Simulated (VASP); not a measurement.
TiO2:

```
Ti O
1.0
     2.96826    0.00000    0.00000
     0.00021    4.70761    0.00000
     1.48357    0.24235    7.08346
Ti O
3 6
Direct
  0.00337 0.00039 0.00070
  0.34464 0.48026 0.31696
  0.66171 0.52047 0.68450
  0.44004 0.18544 0.12854
  0.77793 0.29773 0.45188
  0.10124 0.30895 0.80624
  0.90650 0.69184 0.19517
  0.22941 0.70301 0.54951
  0.56803 0.81530 0.87283
```

| Property | Result |
| --- | --- |
| Program | VASP 6.6.1 |
| Task | relaxation of cell and atoms |
| Functional | LDA |
| Potentials or basis | VASP PAW LDA potentials, release 64 (Ti_sv, O) |
| Cutoff | 600 eV |
| k mesh | 9 × 6 × 4 |
| Occupations | fermi-dirac, width 0.05 eV |
| Spin | no spin polarisation |
| Hubbard terms | Ti d U = 6.0 eV |

At the start: pressure 3.3 GPa; volume 11.00 Å³/atom.

**Question.** Where does the relaxation end?

**Answer.** Over 16 steps the energy falls by 2.7 meV/atom and the volume is 11.10 Å³/atom (+1.0 %); space group C2/m (No. 12, to 0.1 Å) before and after.

Step by step:
| step | energy change (eV) | largest force (eV/Å) | pressure (GPa) | volume (Å³) |
| --- | --- | --- | --- | --- |
| 1 | 0.0000 | 0.2373 | 3.25 | 98.98 |
| 2 | 0.0196 | 0.4878 | -5.09 | 102.21 |
| 3 | -0.0194 | 0.1154 | -0.34 | 100.30 |
| 4 | -0.0229 | 0.0690 | -0.21 | 100.24 |
| 5 | -0.0229 | 0.0778 | -0.20 | 100.23 |
| 6 | -0.0233 | 0.1010 | 0.15 | 100.03 |
| 7 | -0.0235 | 0.0408 | 0.02 | 100.11 |
| 8 | -0.0238 | 0.0283 | -0.03 | 100.09 |
| 9 | -0.0241 | 0.0202 | -0.10 | 100.05 |
| 10 | -0.0241 | 0.0242 | 0.14 | 99.91 |
| 11 | -0.0242 | 0.0201 | 0.06 | 99.96 |
| 12 | -0.0242 | 0.0226 | -0.05 | 99.98 |
| 13 | -0.0242 | 0.0239 | -0.06 | 99.99 |
| 14 | -0.0243 | 0.0124 | -0.05 | 99.96 |
| 15 | -0.0243 | 0.0148 | -0.01 | 99.94 |
| 16 | -0.0243 | 0.0089 | 0.01 | 99.92 |

Final structure:
```
Ti O
1.0
     3.00210   -0.00004    0.00016
     0.00014    4.67353    0.00467
     1.50085    0.24759    7.12212
Ti O
3 6
Direct
  0.00360 0.00038 0.00070
  0.34542 0.48071 0.31715
  0.66181 0.52004 0.68426
  0.44037 0.18622 0.12731
  0.77785 0.29593 0.45234
  0.10109 0.31006 0.80580
  0.90627 0.69070 0.19561
  0.22946 0.70483 0.54907
  0.56699 0.81453 0.87410
```

Timing: the LDA+U cell relaxation behind this (9 atoms in its input) needed 16 min of wall time on 4 MPI ranks of AMD EPYC 9R45 (Zen 5). Launch command: `mpirun -np 4 vasp_std > vasp.out`. The host was shared, so the time is rough.
